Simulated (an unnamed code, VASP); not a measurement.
# GaB: VASP and the unnamed code over several settings

```
Ga B
1.0
     2.71824    0.00000    0.00000
     0.00000    2.71824    0.00000
     0.00000    0.00000    3.23621
Ga B
1 1
Direct
  0.50000 0.50000 0.50000
  0.00000 0.00000 0.00000
```

Single points on this cell with VASP 6.6.1 and the unnamed code. Each row is one pair of runs. Alike in all rows: spin: off; k mesh: 5 × 5 × 4; smearing: fermi-dirac, width 0.05 eV; VASP's potentials, cutoff: VASP PAW PBE potentials, release 64 (Ga_d, B), 520 eV.

| level | unnamed code's potentials, cutoff | gap on the k mesh at the Fermi level (eV), VASP | gap on the k mesh at the Fermi level (eV), the unnamed code | pressure (GPa), VASP | pressure (GPa), the unnamed code |
| --- | --- | --- | --- | --- | --- |
| PBE-based screened hybrid | unnamed-code PAW, 420 eV | none | none | -3.4 | -3.7 |
| r2SCAN50 | unnamed-code PAW, 500 eV | none | none | -7.6 | -7.6 |
| HF | unnamed-code PAW, 420 eV | none | ? | 4.5 | ? |

Question: Fill in what the unnamed code gave in row 3.

Answer: gap on the k mesh at the Fermi level (eV): none; pressure (GPa): 4.8.

A gap of «none» marks a metal or a gap that the smearing closes.

The k mesh is coarse, so the values compare programs but aren't converged.

The hosts were shared, and the unnamed code was a development build.
